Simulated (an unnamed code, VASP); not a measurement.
C in VASP and in the unnamed code

```
C
1.0
     2.45617    0.00000    0.00000
    -1.22809    2.12711    0.00000
     0.00000    0.00000    8.52380
C
2
Direct
  0.66667 0.33333 0.00000
  0.33333 0.66667 0.00000
```

Alike in both runs: task relaxation of cell and atoms; functional B3LYP; k mesh 6 × 6 × 2; occupations fermi-dirac, width 0.05 eV; no spin polarisation.

```csv
,VASP,unnamed code
version,VASP 6.6.1,unnamed code
potentials or method,"VASP PAW PBE potentials, release 64 (C)",unnamed-code PAW
plane-wave cutoff (eV),800,420
valence electrons in the cell,8,8
```

|  | VASP | unnamed code | unnamed code less VASP |
| --- | --- | --- | --- |
| gap on the k mesh at the Fermi level, each at its own relaxed structure (eV) | none | none | - |
| relaxed volume (Å³/atom) | 11.35 | 22.18 | +10.828 |
| relaxed length of the cell vector where the two differ most in proportion (Å) | 4.341 | 8.480 | +4.1390 |

VASP's potentials were made for PBE, not for B3LYP. A gap of «none» marks a metal or a gap that the smearing closes. One of these differences is far larger than is usual between the two programs; its cause wasn't traced.

The k mesh is coarse, so the values compare programs but aren't converged. Noted on VASP's run: the volume moved by over 15 %. Noted on the unnamed code's run: the plane-wave basis is chosen anew once the cell has moved, so the energies of steps on either side of that aren't comparable.

Time and hardware:

|  | VASP | unnamed code |
| --- | --- | --- |
| wall time | not given | 21 s |
| run on | 8 cores (one MPI rank each) | 2 threads |
| processor | Intel Xeon Platinum 8375C (Ice Lake) | AMD EPYC 7R13 (Zen 3) |
| GPUs | none | 1 NVIDIA H100 GPU |
| launch command | `mpirun -np 8 vasp_std > vasp.out` | not recorded |

Each run was timed once on a shared host, so it is rough. The unnamed code's time covers its whole relaxation, of 6 steps. The unnamed code was a development build.
